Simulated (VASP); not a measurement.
# ScTlCl4 (F-43m) in VASP: notebook, part 2 of 2

VASP 6.6.1. Earlier steps stand in the parts before.

## Step 3: Single point, PBE, collinear spin

This run uses another cell than the first one, of 27.51 Å³/atom.

The input, INCAR:

```
PREC     = Accurate       # precision mode
ENCUT    = 500            # plane-wave cutoff, eV
EDIFF    = 1E-6           # SCF threshold, eV
ISMEAR   = 0              # smearing method
SIGMA    = 0.1            # smearing width, eV
LREAL    = False          # projectors in reciprocal space
LASPH    = True           # aspherical terms in the spheres
NELM     = 200            # most SCF steps
ALGO     = Normal         # electronic algorithm
ISIF     = 2              # what is computed and relaxed
LWAVE    = False          # write WAVECAR
LCHARG   = False          # write CHGCAR
ISPIN    = 2              # spin polarisation
MAGMOM   = 1 0 0 0 0 0    # initial moments
LORBIT   = 11             # projections on sites
LMAXMIX  = 4              # l up to which the mixer works
GGA      = PE             # functional
NBANDS   = 39             # bands
GGA_COMPAT= False
```

The input, KPOINTS:

```
Automatic mesh
0
Gamma
  4 4 4
```

The input, POSCAR:

```
ScTlCl4
1.0
    0.0000000000      4.3536533700      4.3536533700
    4.3536533700      0.0000000000      4.3536533700
    4.3536533700      4.3536533700      0.0000000000
Sc Tl Cl
1 1 4
Direct
    0.0000000000      0.0000000000      0.0000000000
    0.7500000000      0.7500000000      0.7500000000
    0.8708212100      0.3763929300      0.3763929300
    0.3763929300      0.3763929300      0.3763929300
    0.3763929300      0.8708212100      0.3763929300
    0.3763929300      0.3763929300      0.8708212100
```

Potentials or basis: VASP PAW PBE potentials, release 64 (Sc_sv, Tl_d, Cl).

Command:

```sh
$ cat potpaw_PBE.64/Sc_sv/POTCAR potpaw_PBE.64/Tl_d/POTCAR potpaw_PBE.64/Cl/POTCAR > POTCAR
$ mpirun -np 1 vasp_std > vasp.out
```

OUTCAR:

```text
PREC = Accurate
   ENCUT = 500
   EDIFF = 1E-6
   ISMEAR = 0
   LREAL = False
   LASPH = True
   NELM = 200
   ISIF = 2
   ISPIN = 2
   LORBIT = 11
   GGA = PE

 ion  position               nearest neighbor table
   1  0.000  0.000  0.000-   2 3.77   2 3.77   2 3.77   2 3.77
   2  0.750  0.750  0.750-   1 3.77   1 3.77   1 3.77   1 3.77
   3  0.871  0.376  0.376-
   4  0.376  0.376  0.376-
   5  0.376  0.871  0.376-
   6  0.376  0.376  0.871-

  LATTYP: Found a face centered cubic cell.
 ALAT       =     8.7073067400

  Lattice vectors:

 A1 = (   0.0000000000,   4.3536533700,   4.3536533700)
 A2 = (   4.3536533700,   0.0000000000,   4.3536533700)
 A3 = (   4.3536533700,   4.3536533700,   0.0000000000)

Analysis of symmetry for initial positions (statically):
=====================================================================
 Subroutine PRICEL returns:
 Original cell was already a primitive cell.

 Routine SETGRP: Setting up the symmetry group for a
 face centered cubic supercell.

 Subroutine GETGRP returns: Found 24 space group operations
 (whereof 24 operations were pure point group operations)
 out of a pool of 48 trial point group operations.

The static configuration has the point symmetry T_d .

Analysis of symmetry for dynamics (positions and initial velocities):
=====================================================================
 Subroutine PRICEL returns:
 Original cell was already a primitive cell.

 Routine SETGRP: Setting up the symmetry group for a
 face centered cubic supercell.

 Subroutine GETGRP returns: Found 24 space group operations
 (whereof 24 operations were pure point group operations)
 out of a pool of 48 trial point group operations.

The dynamic configuration has the point symmetry T_d .

Analysis of structural, dynamic, and magnetic symmetry:
=====================================================================
 Subroutine PRICEL returns:
 Original cell was already a primitive cell.

 Routine SETGRP: Setting up the symmetry group for a
 face centered cubic supercell.

 Subroutine GETGRP returns: Found 24 space group operations
 (whereof 24 operations were pure point group operations)
 out of a pool of 48 trial point group operations.

The overall configuration has the point symmetry T_d .

 Subroutine INISYM returns: Found 24 space group operations
 (whereof 24 operations are pure point group operations),
 and found     1 'primitive' translations

----------------------------------------------------------------------------------------

                                     Primitive cell

  volume of cell :     165.0409

  direct lattice vectors                    reciprocal lattice vectors
     0.000000000  4.353653370  4.353653370    -0.114846075  0.114846075  0.114846075
     4.353653370  0.000000000  4.353653370     0.114846075 -0.114846075  0.114846075
     4.353653370  4.353653370  0.000000000     0.114846075  0.114846075 -0.114846075

  length of vectors
     6.156995642  6.156995642  6.156995642     0.198919236  0.198919236  0.198919236

  position of ions in fractional coordinates (direct lattice)
     0.000000000  0.000000000  0.000000000
     0.750000000  0.750000000  0.750000000
     0.870821210  0.376392930  0.376392930
     0.376392930  0.376392930  0.376392930
     0.376392930  0.870821210  0.376392930
[... 72 lines left out ...]
   ISYM   =      2    0-nonsym 1-usesym 2-fastsym
   POTIM  = 0.5000    time-step for ionic-motion
   TEBEG  =    0.0;   TEEND  =   0.0 temperature during run
   PSTRESS=    0.0 pullay stress
   NELECT =      52.0000    total number of electrons
   NUPDOWN=      -1.0000    fix difference up-down
   EMIN   =  10.00;   EMAX   =-10.00  energy-range for DOS
   EFERMI =   0.00;   METHOD = LEGACY
   ISMEAR =     0;   SIGMA  =   0.10  broadening in eV -4-tet -1-fermi 0-gaus
   EFERMI_NEDOS =   21; number of points for ismear=-14 and -15
   IALGO  =     38    algorithm
   IMIX   =      4    mixing-type and parameters
     AMIX     =   0.40;   BMIX     =  1.00
     AMIX_MAG =   1.60;   BMIX_MAG =  1.00
  volume/ion in A,a.u.               =      27.51       185.63
  Fermi-wavevector in a.u.,A,eV,Ry     =   1.113984  2.105124 16.884276  1.240959
  Thomas-Fermi vector in A             =   2.250574
   LORBIT       =     11    0 simple, 1 ext, 2 COOP (PROOUT), +10 PAW based schemes
   GGA     = PE    functional components
   LHFCALC =     F    Hartree Fock is set to
   AEXX    =    0.0000 exact exchange contribution
   IVDW    =     0    specifies the selected vdW correction
   LEPSILON=     F    determine dielectric tensor
   LRPA    =     F    only Hartree local field effects (RPA)
 spin polarized calculation
 Gauss-broadening in eV      SIGMA  =   0.10
  energy-cutoff  :      500.00
  volume of cell :      165.04
 maximum number of plane-waves:      4279
 NGX is ok and might be reduce to    48

 number of electron      51.9999996 magnetization       0.0000668

 number of electron      51.9999996 magnetization      -0.0006417

 Free energy of the ion-electron system (eV)
  ---------------------------------------------------
  ext. energy  EPLUGINS =         0.00000000
  ---------------------------------------------------
  free energy    TOTEN  =       -16.38579870 eV

  energy without entropy =      -16.31991148  energy(sigma->0) =      -16.35285509

 E-fermi :   2.6671     XC(G=0):  -8.7830

 val. band max:        2.6527380962   @ k =   0.0000   0.0000   0.0000
 cond. band min:       2.6671104207   @ k =   0.2500   0.0000   0.0000
 fundamental gap:      0.0143723245
 Fermi energy:         2.6671090381

 spin component 1

 k-point     1 :       0.0000    0.0000    0.0000
  band No.  band energies     occupation
      1     -49.3295      1.00000
      2     -27.8900      1.00000
      3     -27.8900      1.00000
      4     -27.8900      1.00000
      5     -12.2367      1.00000
      6     -10.9152      1.00000
[... 317 lines left out ...]
     37       8.8788      0.00000
     38       9.5693      0.00000
 Fermi energy:         2.6671090381

 spin component 2

 k-point     1 :       0.0000    0.0000    0.0000
  band No.  band energies     occupation
      1     -49.3299      1.00000
      2     -27.8905      1.00000
      3     -27.8905      1.00000
      4     -27.8905      1.00000
      5     -12.2367      1.00000
      6     -10.9152      1.00000
[... 317 lines left out ...]
     37       8.8787      0.00000
     38       9.5691      0.00000
 [bands above 38 left out]

------------------------ aborting loop because EDIFF is reached ----------------------------------------

  FORCE on cell =-STRESS in cart. coord.  units (eV):
  Direction    XX          YY          ZZ          XY          YZ          ZX
  --------------------------------------------------------------------------------------
  -------------------------------------------------------------------------------------
  Total       -2.4791041     -2.4791041     -2.4791041     -0.0000000      0.0000000     -0.0000000
  in kB      -24.0665487    -24.0665487    -24.0665487     -0.0000000      0.0000000     -0.0000000
  external PRESSURE =     -24.0665487 kB  Pullay stress =       0.0000000 kB

 VOLUME and BASIS-vectors are now :
 -----------------------------------------------------------------------------
  energy-cutoff  :      500.00
  volume of cell :      165.04
      direct lattice vectors                 reciprocal lattice vectors
     0.000000000  4.353653370  4.353653370    -0.114846075  0.114846075  0.114846075
     4.353653370  0.000000000  4.353653370     0.114846075 -0.114846075  0.114846075
     4.353653370  4.353653370  0.000000000     0.114846075  0.114846075 -0.114846075

 POSITION                                       TOTAL-FORCE (eV/Angst)
 -----------------------------------------------------------------------------------
      0.00000      0.00000      0.00000         0.000000      0.000000     -0.000000
      6.53048      6.53048      6.53048         0.000000      0.000000     -0.000000
      3.27737      5.42994      5.42994        -0.163228      0.163228      0.163228
      3.27737      3.27737      3.27737        -0.163228     -0.163228     -0.163228
      5.42994      3.27737      5.42994         0.163228     -0.163228      0.163228
      5.42994      5.42994      3.27737         0.163228      0.163228     -0.163228
 -----------------------------------------------------------------------------------
    total drift:                               -0.000000     -0.000000     -0.000000

  FREE ENERGIE OF THE ION-ELECTRON SYSTEM (eV)
  ---------------------------------------------------
  free  energy   TOTEN  =       -16.3857987011 eV

  energy  without entropy=      -16.3199114794  energy(sigma->0) =      -16.35285509

 total charge

# of ion       s       p       d       tot
------------------------------------------
    1        2.073   5.973   0.891   8.937
    2        1.274   0.126   9.662  11.062
    3        1.619   3.419   0.000   5.039
    4        1.619   3.419   0.000   5.039
    5        1.619   3.419   0.000   5.039
    6        1.619   3.419   0.000   5.039
--------------------------------------------------
tot          9.824  19.777  10.553  40.154

 magnetization (x)

# of ion       s       p       d       tot
------------------------------------------
    1       -0.000  -0.000  -0.001  -0.001
    2        0.000  -0.000  -0.000  -0.000
    3       -0.000   0.000   0.000   0.000
    4       -0.000   0.000   0.000   0.000
    5       -0.000   0.000   0.000   0.000
    6       -0.000   0.000   0.000   0.000
--------------------------------------------------
tot         -0.000   0.000  -0.001  -0.001
```

Run time: 6.2 min. Hardware: 1 thread of Intel Xeon 8481C, shared host; peak memory 0.44 GiB.

Results:

```
Free energy                                           : -16.3858 eV
Pressure                                              : -2.4 GPa
Largest force                                         : 0.283 eV/Å
Band gap on the k mesh                                : zero (filled and empty bands overlap)
Net moment                                            : 0.00 μB per cell
Valence electrons inside the program's atomic spheres : Sc 8.94; Tl 11.06; Cl 5.04
```

Forces on the atoms (eV/Å):
```
Sc   0.000  0.000  0.000
Tl   0.000  0.000  0.000
Cl  -0.163  0.163  0.163
Cl  -0.163 -0.163 -0.163
Cl   0.163 -0.163  0.163
Cl   0.163  0.163 -0.163
```

Caveat: spin-orbit coupling is left out, which moves the levels of the heavy elements.
